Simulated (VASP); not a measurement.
Wanted: the native input for a VASP 6.6.1 run.

- Task: single point
- Functional: PBEsol
- Potentials or basis: VASP PAW PBE potentials, release 64 (Al, Cu, N, H)
- Cutoff: 520 eV
- k mesh: 7 × 7 × 1
- Occupations: gaussian, width 0.1 eV
- Spin: no spin polarisation
- Dipole correction: yes
- Further INCAR settings: ALGO = Normal; EDIFF = 1e-06; NBANDS = 48

The structure of Al6Cu4H3N lies in POSCAR:

```
Al6Cu4H3N
1.0
    4.8278486178      0.0000000000      0.0000000000
   -2.4139243089      4.2377626279      0.0000000000
    0.0000000000      0.0000000000     25.1569833343
Al Cu N H
6 4 1 3
Direct
    0.7500000000      0.5000000000      0.3378783492
    0.2500000000      0.5000000000      0.3989795536
    0.9106300944      0.8212197356      0.4515726848
    0.5903982961      0.1807507399      0.4510342999
    0.2512672453      0.5024167660      0.5104656451
    0.7489566065      0.4977912968      0.5608398585
    0.7500000000      0.0000000000      0.3684289514
    0.2500000000      0.0000000000      0.3684289514
    0.2518766607      0.0027793444      0.5356635238
    0.7510266629      0.0027911732      0.5356565524
    0.7965480100     -0.4070258821      0.6422479741
    0.7024240969     -0.5934299765      0.6684579633
    1.0385338000     -0.2677624657      0.6481396398
    0.6954350659     -0.2662645203      0.6480095499
```

The input as run:

INCAR

```
  PREC = Accurate
  ENCUT = 520
  EDIFF = 1E-6
  ISMEAR = 0
  SIGMA = 0.1
  LREAL = F
  LASPH = T
  NELM = 80
  ALGO = Normal
  ISIF = 2
  LWAVE = F
  LCHARG = T
  LDIPOL = T
  IDIPOL = 3
  DIPOL = 0.5 0.5 0.509
  GGA = PS
  LELF = T
  LVHAR = T
  LVACPOTAV = T
  NBANDS = 48
```

KPOINTS

```
regular mesh
0
Gamma
  7 7 1
```

Potentials or basis: VASP PAW PBE potentials, release 64 (Al, Cu, N, H).

Command:

```console
$ cat potpaw_PBE.64/Al/POTCAR potpaw_PBE.64/Cu/POTCAR potpaw_PBE.64/N/POTCAR potpaw_PBE.64/H/POTCAR > POTCAR
$ mpirun -np 1 vasp_std > vasp.out
```

It gave:

```
Largest force          : 0.621 eV/Å
Band gap on the k mesh : zero (bands 35 and 36 overlap by 1.14 eV)
```

Caveat: the PAW data sets were made with another functional, which shifts forces and pressure a little.

Run time: 23 min on 1 thread of Oxide Virtual Turin-like Processor, with other jobs on the host, peak memory 0.84 GiB.
